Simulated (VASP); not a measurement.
# Y4Si8Ru7 (a cell with a defect) in VASP: notebook

Runs on Y4Si8Ru7 (a cell with a defect). Level: PBEsol. Tasks: single point.

All numbers are computed with VASP 6.6.1; they aren't measurements. Logs are shortened: lines on timing, memory, paths and dates and some standing lists are left out, and cuts for length are marked.

**1. The cell of the first run**

The cell holds a defect, 19 atoms: a = 8.252 Å, b = 8.252 Å, c = 5.561 Å, α = 68.23°, β = 68.23°, γ = 90.00°.

**2. Single point, PBEsol**

INCAR

```
SYSTEM = Y4Si8Ru7
PREC = Accurate
ENCUT = 520
EDIFF = 1E-6
ISMEAR = 0
SIGMA = 0.1
LREAL = Auto
LASPH = .TRUE.
NELM = 100
ALGO = Normal
ISIF = 2
LWAVE = .FALSE.
LCHARG = .FALSE.
GGA = PS
NBANDS = 102
```

KPOINTS

```
regular mesh
0
G
  2 2 3
  0 0 0
```

POSCAR

```
Y4Si8Ru7
1.0
    0.0000000000      8.2516740000      0.0000004400
    8.2516740000      0.0000000000      0.0000004400
    2.0629187500      2.0629187500     -4.7342827800
Y Ru Si
4 7 8
Direct
    0.0043339879      0.0020150645     -0.0096075793
    0.0014920948      0.4983480055      0.0007129316
    0.5015171517     -0.0017168587      0.0007368001
    0.4977507876      0.4954631306      0.0112679026
    0.1252713783      0.3744995955      0.5007654443
    0.3756130622      0.6257425510      0.4974638293
    0.1263480728      0.8739229285      0.4945007616
    0.8741120951      0.1242065608      0.5040149797
    0.6258922246      0.3734721702      0.5069619943
    0.8753219205      0.6244421596      0.5007729301
    0.6276379645      0.8721653174      0.5007342759
    0.1869833291      0.1802775383      0.2737536438
    0.3195433721      0.3128695748      0.7277544326
    0.1869875680      0.6862072414      0.2499029820
    0.3212735971      0.8281918297      0.7173224887
    0.6716667404      0.1785224402      0.2841493499
    0.8135665690      0.3128085410      0.7516398282
    0.6862765157      0.6832813659      0.2590911147
    0.8165389425      0.8135646370      0.7422870328
```

Potentials or basis: VASP PAW PBE potentials, release 64 (Y_sv, Ru_pv, Si).

Launch:

```sh
$ cat potpaw_PBE.64/Y_sv/POTCAR potpaw_PBE.64/Ru_pv/POTCAR potpaw_PBE.64/Si/POTCAR > POTCAR
$ mpirun -np 1 vasp_std > vasp.out
```

OUTCAR:

```text
SYSTEM = Y4Si8Ru7
   PREC = Accurate
   ENCUT = 520
   EDIFF = 1E-6
   ISMEAR = 0
   LREAL = Auto
   LASPH = .TRUE.
   NELM = 100
   ISIF = 2
   GGA = PS

 ion  position               nearest neighbor table
   1  0.004  0.002  0.990-   8 3.10   5 3.10   7 3.14  17 3.14  15 3.14  13 3.14   7 3.14  19 3.15
                            14 3.16  11 3.17  10 3.18   8 3.19  18 3.20  12 3.22  16 3.28  12 3.39
   2  0.001  0.498  0.001-   5 3.13   5 3.13  14 3.14  17 3.14   6 3.14   8 3.14  10 3.15  10 3.15
                             7 3.16   9 3.16  18 3.16  19 3.16  13 3.21  12 3.21  15 3.25  16 3.25
   3  0.502  0.998  0.001-   6 3.12   8 3.12   7 3.13   9 3.13  11 3.15  11 3.15  17 3.16  14 3.16
                            18 3.16  19 3.16  15 3.17  16 3.17  12 3.17  13 3.17  16 3.39  15 3.39
   4  0.498  0.495  0.011-   6 3.10   5 3.10   9 3.14  14 3.14  16 3.14  12 3.14   9 3.14  18 3.15
                            17 3.16  11 3.17  10 3.18   6 3.19  19 3.20  13 3.23  15 3.28  13 3.39
   5  0.125  0.374  0.501-  12 2.33  13 2.33  17 2.37  14 2.37   8 2.92  10 2.92   6 2.92   4 3.10
                             1 3.10   2 3.13   2 3.13
   6  0.376  0.626  0.497-  18 2.36  15 2.37  13 2.37  14 2.38   7 2.90   5 2.92  11 2.92   9 2.93
                             4 3.10   3 3.12   2 3.14   4 3.19
   7  0.126  0.874  0.495-  12 2.32  15 2.32  14 2.36  19 2.36  10 2.90   6 2.90   8 2.93   3 3.13
                             1 3.14   1 3.14   2 3.16
   8  0.874  0.124  0.504-  19 2.36  16 2.37  12 2.37  17 2.38   9 2.90   5 2.92  11 2.92   7 2.93
                             1 3.10   3 3.12   2 3.14   1 3.19
   9  0.626  0.373  0.507-  13 2.32  16 2.32  17 2.36  18 2.36  10 2.90   8 2.90   6 2.93   3 3.13
                             4 3.14   4 3.14   2 3.16
  10  0.875  0.624  0.501-  19 2.36  18 2.36  17 2.37  14 2.37  11 2.89   9 2.90   7 2.90   5 2.92
                             2 3.15   2 3.15   1 3.18   4 3.18
  11  0.628  0.872  0.501-  16 2.32  15 2.32  19 2.35  18 2.35  10 2.89   6 2.92   8 2.92   3 3.15
                             3 3.15   1 3.17   4 3.17
  12  0.187  0.180  0.274-   7 2.32   5 2.33   8 2.37  13 2.59   4 3.14   3 3.17   2 3.21   1 3.22
                             1 3.39
  13  0.320  0.313  0.728-   9 2.32   5 2.33   6 2.37  12 2.59   1 3.14   3 3.17   2 3.21   4 3.23
                             4 3.39
  14  0.187  0.686  0.250-   7 2.36  10 2.37   5 2.37   6 2.38  15 2.52   2 3.14   4 3.14   1 3.16
                             3 3.16   2 3.55
  15  0.321  0.828  0.717-  11 2.32   7 2.32   6 2.37  14 2.52   1 3.14   3 3.17   2 3.25   4 3.28
                             3 3.39
  16  0.672  0.179  0.284-  11 2.32   9 2.32   8 2.37  17 2.52   4 3.14   3 3.17   2 3.25   1 3.28
                             3 3.39
  17  0.814  0.313  0.752-   9 2.36  10 2.37   5 2.37   8 2.38  16 2.52   2 3.14   1 3.14   4 3.16
                             3 3.16   2 3.56
  18  0.686  0.683  0.259-  11 2.35  10 2.36   9 2.36   6 2.36  19 2.45   4 3.15   3 3.16   2 3.16
                             1 3.20   4 3.56
  19  0.817  0.814  0.742-  11 2.35  10 2.36   7 2.36   8 2.36  18 2.45   1 3.15   3 3.16   2 3.16
                             4 3.20   1 3.56

  LATTYP: Found a base centered monoclinic cell.
 ALAT       =    11.1219964070
 B/A-ratio  =     1.0492387208
 C/A-ratio  =     0.4999999997
 COS(beta)  =    -0.4495490530

  Lattice vectors:

 A1 = (  -2.0629187500,   6.1887552500,   4.7342832200)
 A2 = (   6.1887552500,  -2.0629187500,   4.7342832200)
 A3 = (   2.0629187500,   2.0629187500,  -4.7342827800)

Analysis of symmetry for initial positions (statically):
=====================================================================
 Subroutine PRICEL returns:
 Original cell was already a primitive cell.

 Routine SETGRP: Setting up the symmetry group for a
 base centered monoclinic supercell.

 Subroutine GETGRP returns: Found  1 space group operations
 (whereof  1 operations were pure point group operations)
 out of a pool of  4 trial point group operations.

The static configuration has the point symmetry C_1 .

Analysis of symmetry for dynamics (positions and initial velocities):
=====================================================================
 Subroutine PRICEL returns:
 Original cell was already a primitive cell.

 Routine SETGRP: Setting up the symmetry group for a
 base centered monoclinic supercell.

 Subroutine GETGRP returns: Found  1 space group operations
 (whereof  1 operations were pure point group operations)
 out of a pool of  4 trial point group operations.

The dynamic configuration has the point symmetry C_1 .

 Subroutine INISYM returns: Found  1 space group operations
 (whereof  1 operations are pure point group operations),
 and found     1 'primitive' translations

----------------------------------------------------------------------------------------

                                     Primitive cell

  volume of cell :     322.3579

  direct lattice vectors                    reciprocal lattice vectors
     0.000000000  8.251674000  0.000000440    -0.000000003  0.121187528  0.052806313
     8.251674000  0.000000000  0.000000440     0.121187528 -0.000000003  0.052806313
     2.062918750  2.062918750 -4.734282780     0.000000011  0.000000011 -0.211225227

  length of vectors
     8.251674000  8.251674000  5.560998200     0.132192752  0.132192752  0.211225227

  position of ions in fractional coordinates (direct lattice)
     0.004333988  0.002015065  0.990392421
     0.001492095  0.498348005  0.000712932
     0.501517152  0.998283141  0.000736800
     0.497750788  0.495463131  0.011267903
     0.125271378  0.374499595  0.500765444
     0.375613062  0.625742551  0.497463829
[... 11 lines left out ...]
     0.686276516  0.683281366  0.259091115
     0.816538943  0.813564637  0.742287033

  ion indices of the primitive-cell ions
   primitive index   ion index
                 1           1
                 2           2
                 3           3
                 4           4
                 5           5
                 6           6
[... 11 lines left out ...]
                18          18
                19          19

----------------------------------------------------------------------------------------

 KPOINTS: regular mesh

Automatic generation of k-mesh.
 Grid dimensions read from file:
 generate k-points for:    2    2    3

 Generating k-lattice:

  Cartesian coordinates                     Fractional coordinates (reciprocal lattice)
    -0.000000001  0.060593764  0.026403157     0.500000000  0.000000000  0.000000000
     0.060593764 -0.000000001  0.026403157     0.000000000  0.500000000  0.000000000
     0.000000004  0.000000004 -0.070408409    -0.000000000 -0.000000000  0.333333333

  Length of vectors
     0.066096376  0.066096376  0.070408409

  Shift w.r.t. Gamma in fractional coordinates (k-lattice)
     0.000000000  0.000000000  0.000000000

 Subroutine IBZKPT returns following result:
 ===========================================

 Found      8 irreducible k-points:

 Following reciprocal coordinates:
            Coordinates               Weight
  0.000000  0.000000  0.000000      1.000000
  0.500000  0.000000  0.000000      1.000000
  0.000000  0.500000  0.000000      1.000000
  0.500000  0.500000  0.000000      1.000000
 -0.000000 -0.000000  0.333333      2.000000
  0.500000 -0.000000  0.333333      2.000000
  0.000000  0.500000 -0.333333      2.000000
  0.500000  0.500000  0.333333      2.000000
   k-points           NKPTS =      8   k-points in BZ     NKDIM =      8   number of bands    NBANDS=    102
   number of dos      NEDOS =    301   number of ions     NIONS =     19
   total plane-waves  NPLWV = 172032
   dimension x,y,z NGX =    64 NGY =   64 NGZ =   42
   dimension x,y,z NGXF=   128 NGYF=  128 NGZF=   84
   ions per type =               4   7   8
   NGX,Y,Z   is equivalent  to a cutoff of  12.89, 12.89, 12.56 a.u.
   NGXF,Y,Z  is equivalent  to a cutoff of  25.79, 25.79, 25.11 a.u.
 SYSTEM =  Y4Si8Ru7
   PREC   = accura    normal or accurate (medium, high low for compatibility)
   ISTART =      0    job   : 0-new  1-cont  2-samecut
   ICHARG =      2    charge: 1-file 2-atom 10-const
   ISPIN  =      1    spin polarized calculation?
   LNONCOLLINEAR =      F non collinear calculations
   LSORBIT =      F    spin-orbit coupling
   LASPH  =      T    aspherical Exc in radial PAW
   ENCUT  =  520.0 eV  38.22 Ry    6.18 a.u.  15.34 15.34 10.34*2*pi/ulx,y,z
   NELM   =    100;   NELMIN=  2; NELMDL= -5     # of ELM steps
   EDIFF  = 0.1E-05   stopping-criterion for ELM
   LREAL  =      T    real-space projection
   EDIFFG = 0.1E-04   stopping-criterion for IOM
   NSW    =      0    number of steps for IOM
   IBRION =     -1    ionic relax: 0-MD 1-quasi-New 2-CG
   NFREE  =      0    steps in history (QN), initial steepest desc. (CG)
   ISIF   =      2    stress and relaxation
   ISYM   =      2    0-nonsym 1-usesym 2-fastsym
   POTIM  = 0.5000    time-step for ionic-motion
   TEBEG  =    0.0;   TEEND  =   0.0 temperature during run
   PSTRESS=    0.0 pullay stress
   NELECT =     174.0000    total number of electrons
   NUPDOWN=      -1.0000    fix difference up-down
   EMIN   =  10.00;   EMAX   =-10.00  energy-range for DOS
   EFERMI =   0.00;   METHOD = LEGACY
   ISMEAR =     0;   SIGMA  =   0.10  broadening in eV -4-tet -1-fermi 0-gaus
   EFERMI_NEDOS =   21; number of points for ismear=-14 and -15
   IALGO  =     38    algorithm
   IMIX   =      4    mixing-type and parameters
     AMIX     =   0.40;   BMIX     =  1.00
     AMIX_MAG =   1.60;   BMIX_MAG =  1.00
  volume/ion in A,a.u.               =      16.97       114.49
  Fermi-wavevector in a.u.,A,eV,Ry     =   1.332944  2.518898 24.174000  1.776739
  Thomas-Fermi vector in A             =   2.461840
   LORBIT       =      0    0 simple, 1 ext, 2 COOP (PROOUT), +10 PAW based schemes
   GGA     = PS    functional components
   LHFCALC =     F    Hartree Fock is set to
   AEXX    =    0.0000 exact exchange contribution
   IVDW    =     0    specifies the selected vdW correction
   LEPSILON=     F    determine dielectric tensor
   LRPA    =     F    only Hartree local field effects (RPA)
 non-spin polarized calculation
 Gauss-broadening in eV      SIGMA  =   0.10
  energy-cutoff  :      520.00
  volume of cell :      322.36
 maximum number of plane-waves:      8694
 NGX is ok and might be reduce to    64

 number of electron     173.9999992 magnetization

 Free energy of the ion-electron system (eV)
  ---------------------------------------------------
  ext. energy  EPLUGINS =         0.00000000
  ---------------------------------------------------
  free energy    TOTEN  =      -160.64133097 eV

  energy without entropy =     -160.59396835  energy(sigma->0) =     -160.61764966

 E-fermi :   8.0145     XC(G=0): -11.6958

 val. band max:        8.0108040118   @ k =  -0.0000  -0.0000   0.3333
 cond. band min:       8.0299368174   @ k =  -0.0000  -0.0000   0.3333
 fundamental gap:      0.0191328056
 Fermi energy:         8.0144659213

 k-point     1 :       0.0000    0.0000    0.0000
  band No.  band energies     occupation
      1     -34.3023      2.00000
      2     -34.2647      2.00000
      3     -34.2307      2.00000
      4     -34.2022      2.00000
      5     -34.1865      2.00000
      6     -34.1813      2.00000
[... 91 lines left out ...]
     98      11.1076      0.00000
     99      11.1089      0.00000

 k-point     2 :       0.5000    0.0000    0.0000
  band No.  band energies     occupation
      1     -34.2712      2.00000
      2     -34.2581      2.00000
      3     -34.2345      2.00000
      4     -34.2237      2.00000
      5     -34.2135      2.00000
      6     -34.1892      2.00000
[... 703 lines left out ...]
     98      10.3966      0.00000
     99      10.5058      0.00000
 [bands above 99 left out]

------------------------ aborting loop because EDIFF is reached ----------------------------------------

  FORCE on cell =-STRESS in cart. coord.  units (eV):
  Direction    XX          YY          ZZ          XY          YZ          ZX
  --------------------------------------------------------------------------------------
  -------------------------------------------------------------------------------------
  Total       -1.3996355     -1.4039501     -2.2166922      0.1821663     -0.7583092     -0.7594574
  in kB       -6.9564426     -6.9778868    -11.0173626      0.9053993     -3.7689344     -3.7746411
  external PRESSURE =      -8.3172307 kB  Pullay stress =       0.0000000 kB

 VOLUME and BASIS-vectors are now :
 -----------------------------------------------------------------------------
  energy-cutoff  :      520.00
  volume of cell :      322.36
      direct lattice vectors                 reciprocal lattice vectors
     0.000000000  8.251674000  0.000000440    -0.000000003  0.121187528  0.052806313
     8.251674000  0.000000000  0.000000440     0.121187528 -0.000000003  0.052806313
     2.062918750  2.062918750 -4.734282780     0.000000011  0.000000011 -0.211225227

 POSITION                                       TOTAL-FORCE (eV/Angst)
 -----------------------------------------------------------------------------------
      2.05973      2.07886     -4.68880         0.001587      0.001911     -0.001185
      4.11368      0.01378     -0.00337         0.002106     -0.002718     -0.000435
      8.23903      4.13988     -0.00349         0.001507     -0.000899      0.000410
      4.11165      4.13052     -0.05335        -0.003394     -0.001575      0.004682
      4.12329      2.06674     -2.37076         0.005117     -0.001124     -0.000550
      6.18965      4.12566     -2.35513        -0.000282     -0.000981     -0.003566
[... 11 lines left out ...]
      6.17270      6.19741     -1.22661        -0.002058     -0.003900      0.023313
      8.24455      8.26909     -3.51420         0.003133      0.003154     -0.027508
 -----------------------------------------------------------------------------------
    total drift:                               -0.003922      0.003205      0.004079

  FREE ENERGIE OF THE ION-ELECTRON SYSTEM (eV)
  ---------------------------------------------------
  free  energy   TOTEN  =      -160.6413309719 eV

  energy  without entropy=     -160.5939683535  energy(sigma->0) =     -160.61764966
```

Run time: 17 min. Hardware: 1 thread of Oxide Virtual Turin-like, shared host; peak memory 0.5 GiB.

Results:

```
Free energy            : -160.6413 eV
Pressure               : -0.8 GPa
Largest force          : 0.028 eV/Å
Band gap on the k mesh : zero (bands 87 and 88 overlap by 0.45 eV)
```

Forces on the atoms (eV/Å):
```
Y    0.002  0.002 -0.001
Y    0.002 -0.003  0.000
Y    0.002 -0.001  0.000
Y   -0.003 -0.002  0.005
Ru   0.005 -0.001 -0.001
Ru   0.000 -0.001 -0.004
Ru  -0.003 -0.004  0.001
Ru   0.002 -0.002  0.003
Ru   0.004  0.003 -0.001
Ru  -0.005  0.007  0.002
Ru  -0.002  0.001  0.001
Si  -0.001  0.012  0.021
Si  -0.012 -0.001 -0.021
Si  -0.001 -0.002  0.022
Si   0.008 -0.001 -0.024
Si   0.004 -0.008  0.023
Si  -0.001  0.001 -0.021
Si  -0.002 -0.004  0.023
Si   0.003  0.003 -0.028
```

Stress tensor (GPa, compression positive):
```
-0.70  0.09 -0.38
 0.09 -0.70 -0.38
-0.38 -0.38 -1.10
```

Levels at points of the mesh, in eV from the Fermi level:
| k point | band 83 | band 84 | band 85 | band 86 | band 87 | band 88 | band 89 | band 90 | band 91 | band 92 |
| --- | --- | --- | --- | --- | --- | --- | --- | --- | --- | --- |
| (0.00, 0.00, 0.00) | -0.50 | -0.50 | -0.42 | -0.40 | -0.38 | -0.33 | -0.25 | -0.22 | 0.00 | 0.90 |
| (0.50, 0.00, 0.00) | -0.79 | -0.68 | -0.39 | -0.31 | -0.20 | -0.11 | 0.11 | 0.45 | 0.59 | 0.78 |
| (0.00, 0.50, 0.00) | -0.79 | -0.68 | -0.39 | -0.31 | -0.20 | -0.11 | 0.11 | 0.45 | 0.59 | 0.78 |
| (0.50, 0.50, 0.00) | -0.73 | -0.71 | -0.38 | -0.35 | -0.20 | -0.12 | -0.11 | 0.36 | 0.45 | 0.63 |

Caveat: the k points lie up to 0.44 Å⁻¹ apart; the PAW data sets were made with another functional, which shifts forces and pressure a little.

**3. Single point, PBEsol**

INCAR

```
SYSTEM = Y4Si8Ru7
PREC     = Accurate       ! precision mode
ENCUT    = 520            ! plane-wave cutoff, eV
EDIFF    = 1E-6           ! SCF threshold, eV
ISMEAR   = 0              ! smearing method
SIGMA    = 0.1            ! smearing width, eV
LREAL    = Auto         
LASPH    = .True.         ! aspherical terms in the spheres
NELM     = 60             ! most SCF steps
ALGO     = Normal         ! electronic algorithm
ISIF     = 2              ! what is computed and relaxed
LWAVE    = .False.        ! write WAVECAR
LCHARG   = .True.         ! write CHGCAR
GGA      = PS             ! functional
LELF     = .True.         ! ELF
LVHAR    = .True.       
NBANDS   = 102            ! bands
```

KPOINTS

```
Automatic mesh
0
Gamma
  2 2 3
  0 0 0
```

POSCAR

```
Y4Si8Ru7
1.0
    0.0000000000      8.2516740000      0.0000004400
    8.2516740000      0.0000000000      0.0000004400
    2.0629187500      2.0629187500     -4.7342827800
Y Ru Si
4 7 8
Direct
    0.0008111497     -0.0012255280     -0.0012643943
    0.0012811662      0.4982143946      0.0010563838
    0.5013852572     -0.0013361300      0.0003346272
    0.5010608133      0.4989777208      0.0027749589
    0.1289103727      0.3708611575      0.5008009302
    0.3721608851      0.6212904556      0.5127035181
    0.1218330619      0.8700632998      0.5104943132
    0.8785361170      0.1276725952      0.4886893222
    0.6297859139      0.3780201510      0.4909078210
    0.8694794920      0.6303115365      0.5007801118
    0.5745883459      0.9251746633      0.5005200935
    0.1937249429      0.1768597589      0.2738706628
    0.3229832981      0.3061227192      0.7276069971
    0.1814433401      0.6796034710      0.2767742105
    0.2870728696      0.7906010022      0.7823266261
    0.7091757142      0.2127329318      0.2191536615
    0.8201695912      0.3183333577      0.7247400843
    0.6771430921      0.6962770278      0.2692611877
    0.8035755684      0.8226926591      0.7321758916
```

Potentials or basis: VASP PAW PBE potentials, release 64 (Y_sv, Ru_pv, Si).

Launch:

```sh
$ cat potpaw_PBE.64/Y_sv/POTCAR potpaw_PBE.64/Ru_pv/POTCAR potpaw_PBE.64/Si/POTCAR > POTCAR
$ mpirun -np 1 vasp_std > vasp.out
```

Wall time 11 min (1 thread of Oxide Virtual Turin-like, shared host); peak memory 0.48 GiB.

It converged, with:

| Quantity | Value |
| --- | --- |
| Free energy | -159.1360 eV |
| Pressure | -0.1 GPa |
| Largest force | 3.114 eV/Å |
| Band gap on the k mesh | zero (bands 87 and 88 overlap by 0.47 eV) |

Forces on the atoms (eV/Å):
```
Y    0.085 -0.115  0.035
Y    0.080 -0.065  0.013
Y    0.047 -0.053 -0.006
Y    0.117 -0.086 -0.034
Ru   0.093 -0.091  0.001
Ru   0.045 -0.152  0.000
Ru   0.066 -0.214  0.038
Ru   0.145 -0.046 -0.003
Ru   0.217 -0.069 -0.041
Ru   0.176 -0.174  0.002
Ru  -2.200  2.204 -0.003
Si   0.056 -0.196  0.024
Si   0.195 -0.058 -0.026
Si   0.103 -0.110  0.117
Si   0.427  0.067  0.332
Si  -0.073 -0.433 -0.336
Si   0.113 -0.100 -0.114
Si   0.100 -0.213  0.135
Si   0.208 -0.097 -0.134
```

Stress tensor (GPa, compression positive):
```
-1.75  1.43  0.89
 1.43 -1.77  0.90
 0.89  0.90  3.20
```

Levels at points of the mesh, in eV from the Fermi level:
```tsv
k point	band 84	band 85	band 86	band 87	band 88	band 89	band 90	band 91
(0.00, 0.00, 0.00)	-0.86	-0.64	-0.53	-0.40	-0.33	-0.06	0.07	0.12
(0.50, 0.00, 0.00)	-0.67	-0.47	-0.43	-0.36	-0.25	0.16	0.41	0.51
(0.00, 0.50, 0.00)	-0.67	-0.47	-0.43	-0.36	-0.25	0.16	0.41	0.51
(0.50, 0.50, 0.00)	-0.68	-0.56	-0.43	-0.34	-0.21	0.05	0.26	0.36
```

Caveat: the k points lie up to 0.44 Å⁻¹ apart; the PAW data sets were made with another functional, which shifts forces and pressure a little.

The gap in the log of VASP goes by the Fermi energy; the results here count the filled bands.